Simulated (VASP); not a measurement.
# Tb (P6_3/mmc) in VASP: single point with BLYP

Aim: the single point of Tb with BLYP.

Program: VASP 6.6.1. These are calculated values, not measurements. Logs are shortened: lines on timing, memory, paths and dates and some standing lists are left out, and cuts for length are marked.

## (1) The cell of the first run

Symmetry: P6_3/mmc, No. 194, hexagonal system. Conventional cell: a = 3.655 Å, b = 3.655 Å, c = 5.868 Å, α = 90.00°, β = 90.00°, γ = 120.00°. Tb (site symmetry -6m2) has 12 Tb at 3.61 to 3.65 Å within 4.7 Å.

## (2) Single point, BLYP, collinear spin, antiferromagnetic start

Input file INCAR:

```
SYSTEM = Tb
AGGAC = 1.0
AGGAX = 1.0
ALDAC = 0.0
ALDAX = 1.0
ALGO = Normal
EDIFF = 1E-6
ENCUT = 600
GGA = B5
GGA_COMPAT = .False.
ISIF = 2
ISMEAR = -1
ISPIN = 2
LASPH = .True.
LCHARG = .False.
LMAXMIX = 6
LORBIT = 11
LREAL = .False.
LWAVE = .False.
MAGMOM = 5.881 -5.881
NBANDS = 30
NELM = 200
PREC = Accurate
SIGMA = 0.1
```

Input file KPOINTS:

```
k-points
0
Gamma
  5 5 3
  0 0 0
```

Input file POSCAR:

```
Tb
1.0
    3.6548970168      0.0000000000      0.0000000000
   -1.8274485084      3.1652336648      0.0000000000
    0.0000000000      0.0000000000      5.8681239272
Tb
2
Direct
    0.3333333333      0.6666666667      0.2500000000
    0.6666666667      0.3333333333      0.7500000000
```

Potentials or basis: VASP PAW PBE potentials, release 64 (Tb).

The run is started by

```
cat potpaw_PBE.64/Tb/POTCAR > POTCAR
mpirun -np 1 vasp_std > vasp.out
```

OUTCAR:

```text
SYSTEM = Tb
   EDIFF = 1E-6
   ENCUT = 600
   GGA = B5
   ISIF = 2
   ISMEAR = -1
   ISPIN = 2
   LASPH = .True.
   LORBIT = 11
   LREAL = .False.
   NELM = 200
   PREC = Accurate

 ion  position               nearest neighbor table
   1  0.333  0.667  0.250-
   2  0.667  0.333  0.750-

  LATTYP: Found a hexagonal cell.
 ALAT       =     3.6548970168
 C/A-ratio  =     1.6055511004

  Lattice vectors:

 A1 = (   3.6548970168,   0.0000000000,   0.0000000000)
 A2 = (  -1.8274485084,   3.1652336648,   0.0000000000)
 A3 = (   0.0000000000,   0.0000000000,   5.8681239272)

Analysis of symmetry for initial positions (statically):
=====================================================================
 Subroutine PRICEL returns:
 Original cell was already a primitive cell.

 Routine SETGRP: Setting up the symmetry group for a
 hexagonal supercell.

 Subroutine GETGRP returns: Found 24 space group operations
 (whereof 12 operations were pure point group operations)
 out of a pool of 24 trial point group operations.

The static configuration has the point symmetry D_3d.
 The point group associated with its full space group is D_6h.

Analysis of symmetry for dynamics (positions and initial velocities):
=====================================================================
 Subroutine PRICEL returns:
 Original cell was already a primitive cell.

 Routine SETGRP: Setting up the symmetry group for a
 hexagonal supercell.

 Subroutine GETGRP returns: Found 24 space group operations
 (whereof 12 operations were pure point group operations)
 out of a pool of 24 trial point group operations.

The dynamic configuration has the point symmetry D_3d.
 The point group associated with its full space group is D_6h.

Analysis of structural, dynamic, and magnetic symmetry:
=====================================================================
 Subroutine PRICEL returns:
 Original cell was already a primitive cell.

 Routine SETGRP: Setting up the symmetry group for a
 hexagonal supercell.

 Subroutine GETGRP returns: Found 24 space group operations
 (whereof 12 operations were pure point group operations)
 out of a pool of 24 trial point group operations.

The overall configuration has the point symmetry D_3d.
 The point group associated with its full space group is D_6h.

 Subroutine INISYM returns: Found 24 space group operations
 (whereof 12 operations are pure point group operations),
 and found     1 'primitive' translations

----------------------------------------------------------------------------------------

                                     Primitive cell

  volume of cell :      67.8860

  direct lattice vectors                    reciprocal lattice vectors
     3.654897017  0.000000000  0.000000000     0.273605520  0.157966221  0.000000000
    -1.827448508  3.165233665  0.000000000     0.000000000  0.315932442  0.000000000
     0.000000000  0.000000000  5.868123927     0.000000000  0.000000000  0.170412216

  length of vectors
     3.654897017  3.654897017  5.868123927     0.315932442  0.315932442  0.170412216

  position of ions in fractional coordinates (direct lattice)
     0.333333333  0.666666667  0.250000000
     0.666666667  0.333333333  0.750000000

  ion indices of the primitive-cell ions
   primitive index   ion index
                 1           1
                 2           2

----------------------------------------------------------------------------------------

 KPOINTS: k-points

Automatic generation of k-mesh.
 Grid dimensions read from file:
 generate k-points for:    5    5    3

 Generating k-lattice:

  Cartesian coordinates                     Fractional coordinates (reciprocal lattice)
     0.054721104  0.031593244  0.000000000     0.200000000  0.000000000  0.000000000
     0.000000000  0.063186488  0.000000000     0.000000000  0.200000000  0.000000000
     0.000000000  0.000000000  0.056804072     0.000000000  0.000000000  0.333333333

  Length of vectors
     0.063186488  0.063186488  0.056804072

  Shift w.r.t. Gamma in fractional coordinates (k-lattice)
     0.000000000  0.000000000  0.000000000

 Subroutine IBZKPT returns following result:
 ===========================================

 Found     10 irreducible k-points:

 Following reciprocal coordinates:
            Coordinates               Weight
  0.000000  0.000000  0.000000      1.000000
  0.200000  0.000000  0.000000      6.000000
  0.400000  0.000000  0.000000      6.000000
  0.200000  0.200000  0.000000      6.000000
  0.400000  0.200000  0.000000      6.000000
  0.000000  0.000000  0.333333      2.000000
  0.200000  0.000000  0.333333     12.000000
  0.400000  0.000000  0.333333     12.000000
  0.200000  0.200000  0.333333     12.000000
  0.400000  0.200000  0.333333     12.000000
   k-points           NKPTS =     10   k-points in BZ     NKDIM =     10   number of bands    NBANDS=     30
   number of dos      NEDOS =    301   number of ions     NIONS =      2
   total plane-waves  NPLWV =  43200
   dimension x,y,z NGX =    30 NGY =   30 NGZ =   48
   dimension x,y,z NGXF=    60 NGYF=   60 NGZF=   96
   ions per type =               2
   NGX,Y,Z   is equivalent  to a cutoff of  13.65, 13.65, 13.60 a.u.
   NGXF,Y,Z  is equivalent  to a cutoff of  27.29, 27.29, 27.20 a.u.
 SYSTEM =  Tb
   PREC   = accura    normal or accurate (medium, high low for compatibility)
   ISTART =      0    job   : 0-new  1-cont  2-samecut
   ICHARG =      2    charge: 1-file 2-atom 10-const
   ISPIN  =      2    spin polarized calculation?
   LNONCOLLINEAR =      F non collinear calculations
   LSORBIT =      F    spin-orbit coupling
   LASPH  =      T    aspherical Exc in radial PAW
   ENCUT  =  600.0 eV  44.10 Ry    6.64 a.u.   7.30  7.30 11.72*2*pi/ulx,y,z
   NELM   =    200;   NELMIN=  2; NELMDL= -5     # of ELM steps
   EDIFF  = 0.1E-05   stopping-criterion for ELM
   LREAL  =      F    real-space projection
   EDIFFG = 0.1E-04   stopping-criterion for IOM
   NSW    =      0    number of steps for IOM
   IBRION =     -1    ionic relax: 0-MD 1-quasi-New 2-CG
   NFREE  =      0    steps in history (QN), initial steepest desc. (CG)
   ISIF   =      2    stress and relaxation
   ISYM   =      2    0-nonsym 1-usesym 2-fastsym
   POTIM  = 0.5000    time-step for ionic-motion
   TEBEG  =    0.0;   TEEND  =   0.0 temperature during run
   PSTRESS=    0.0 pullay stress
   NELECT =      38.0000    total number of electrons
   NUPDOWN=      -1.0000    fix difference up-down
   EMIN   =  10.00;   EMAX   =-10.00  energy-range for DOS
   EFERMI =   0.00;   METHOD = LEGACY
   ISMEAR =    -1;   SIGMA  =   0.10  broadening in eV -4-tet -1-fermi 0-gaus
   EFERMI_NEDOS =   21; number of points for ismear=-14 and -15
   IALGO  =     38    algorithm
   IMIX   =      4    mixing-type and parameters
     AMIX     =   0.40;   BMIX     =  1.00
     AMIX_MAG =   1.60;   BMIX_MAG =  1.00
  volume/ion in A,a.u.               =      33.94       229.06
  Fermi-wavevector in a.u.,A,eV,Ry     =   1.349199  2.549616 24.767196  1.820338
  Thomas-Fermi vector in A             =   2.476805
   LORBIT       =     11    0 simple, 1 ext, 2 COOP (PROOUT), +10 PAW based schemes
   GGA     = B5    functional components
   LHFCALC =     F    Hartree Fock is set to
   AEXX    =    0.0000 exact exchange contribution
   IVDW    =     0    specifies the selected vdW correction
   LEPSILON=     F    determine dielectric tensor
   LRPA    =     F    only Hartree local field effects (RPA)
 spin polarized calculation
  energy-cutoff  :      600.00
  volume of cell :       67.89
 maximum number of plane-waves:      2297
 NGX is ok and might be reduce to    30

 number of electron      37.9999991 magnetization      -0.0000000

 number of electron      37.9999991 magnetization       0.0000000

 Free energy of the ion-electron system (eV)
  ---------------------------------------------------
  ext. energy  EPLUGINS =         0.00000000
  ---------------------------------------------------
  free energy    TOTEN  =       -17.06347654 eV

  energy without entropy =      -16.52232180  energy(sigma->0) =      -16.79289917

 E-fermi :   3.1519     XC(G=0):  -9.3227

 val. band max:        3.1486809912   @ k =   0.2000   0.2000   0.3333
 cond. band min:       3.1524282644   @ k =   0.4000   0.2000   0.3333
 fundamental gap:      0.0037472732
 Fermi energy:         3.1518869868

 spin component 1

 k-point     1 :       0.0000    0.0000    0.0000
  band No.  band energies     occupation
      1     -42.7063      1.00000
      2     -40.2488      1.00000
      3     -19.6368      1.00000
      4     -19.2814      1.00000
      5     -19.2814      1.00000
      6     -17.7401      1.00000
[... 22 lines left out ...]
     29       5.9201      0.00000
     30       5.9201      0.00000
[... 265 lines left out ...]
 k-point    10 :       0.4000    0.2000    0.3333
  band No.  band energies     occupation
      1     -42.6732      1.00000
      2     -40.2091      1.00000
      3     -19.6775      1.00000
      4     -19.5281      1.00000
      5     -19.4852      1.00000
      6     -17.8992      1.00000
[... 22 lines left out ...]
     29       5.9012      0.00000
     30       7.0135      0.00000
 Fermi energy:         3.1518869868

 spin component 2

 k-point     1 :       0.0000    0.0000    0.0000
  band No.  band energies     occupation
      1     -42.7063      1.00000
      2     -40.2488      1.00000
      3     -19.6368      1.00000
      4     -19.2814      1.00000
      5     -19.2814      1.00000
      6     -17.7401      1.00000
[... 22 lines left out ...]
     29       5.9201      0.00000
     30       5.9201      0.00000
[... 266 lines left out ...]
  band No.  band energies     occupation
      1     -42.6732      1.00000
      2     -40.2091      1.00000
      3     -19.6775      1.00000
      4     -19.5281      1.00000
      5     -19.4852      1.00000
      6     -17.8992      1.00000
[... 22 lines left out ...]
     29       5.9012      0.00000
     30       7.0135      0.00000

------------------------ aborting loop because EDIFF is reached ----------------------------------------

  FORCE on cell =-STRESS in cart. coord.  units (eV):
  Direction    XX          YY          ZZ          XY          YZ          ZX
  --------------------------------------------------------------------------------------
  -------------------------------------------------------------------------------------
  Total        0.3719953      0.3719953      0.1699125      0.0000000      0.0000000      0.0000000
  in kB        8.7794597      8.7794597      4.0101053      0.0000000      0.0000000      0.0000000
  external PRESSURE =       7.1896749 kB  Pullay stress =       0.0000000 kB

 VOLUME and BASIS-vectors are now :
 -----------------------------------------------------------------------------
  energy-cutoff  :      600.00
  volume of cell :       67.89
      direct lattice vectors                 reciprocal lattice vectors
     3.654897017  0.000000000  0.000000000     0.273605520  0.157966221  0.000000000
    -1.827448508  3.165233665  0.000000000     0.000000000  0.315932442  0.000000000
     0.000000000  0.000000000  5.868123927     0.000000000  0.000000000  0.170412216

 POSITION                                       TOTAL-FORCE (eV/Angst)
 -----------------------------------------------------------------------------------
     -0.00000      2.11016      1.46703        -0.000000      0.000000      0.000000
      1.82745      1.05508      4.40109         0.000000      0.000000      0.000000
 -----------------------------------------------------------------------------------
    total drift:                               -0.000000      0.000000     -0.000000

  FREE ENERGIE OF THE ION-ELECTRON SYSTEM (eV)
  ---------------------------------------------------
  free  energy   TOTEN  =       -17.0634765437 eV

  energy  without entropy=      -16.5223218043  energy(sigma->0) =      -16.79289917

 total charge

# of ion       s       p       d       f       tot
--------------------------------------------------
    1        2.086   5.585   0.509   8.160  16.339
    2        2.086   5.585   0.509   8.160  16.339
--------------------------------------------------
tot          4.171  11.170   1.017  16.319  32.678

 magnetization (x)

# of ion       s       p       d       f       tot
--------------------------------------------------
    1        0.006  -0.044   0.126   5.631   5.719
    2       -0.006   0.044  -0.126  -5.631  -5.719
--------------------------------------------------
tot          0.000   0.000   0.000   0.000   0.000
```

Wall time 6.8 min (1 thread of Intel Xeon 8481C, shared host); peak memory 0.26 GiB.

What came out:

| Item | Value |
| --- | --- |
| Free energy | -17.0635 eV |
| Pressure | 0.7 GPa |
| Band gap on the k mesh | zero (filled and empty bands overlap) |
| Net moment | 0.00 μB per cell |
| Site moments | Tb +5.72, -5.72 μB |
| Valence electrons inside the program's atomic spheres | Tb 16.34 |

Stress tensor (GPa, compression positive):
```
0.88 0.00 0.00
0.00 0.88 0.00
0.00 0.00 0.40
```

Caveat: the k points lie up to 0.40 Å⁻¹ apart; the magnetic or orbital state may not be the lowest; the antiferromagnetic order is the one typed at the start, and another may lie lower; the PAW data sets were made with another functional, which shifts forces and pressure a little; spin-orbit coupling is left out, which moves the levels of the heavy elements; semilocal functionals describe open f shells poorly, which spoils levels, moments and volumes.
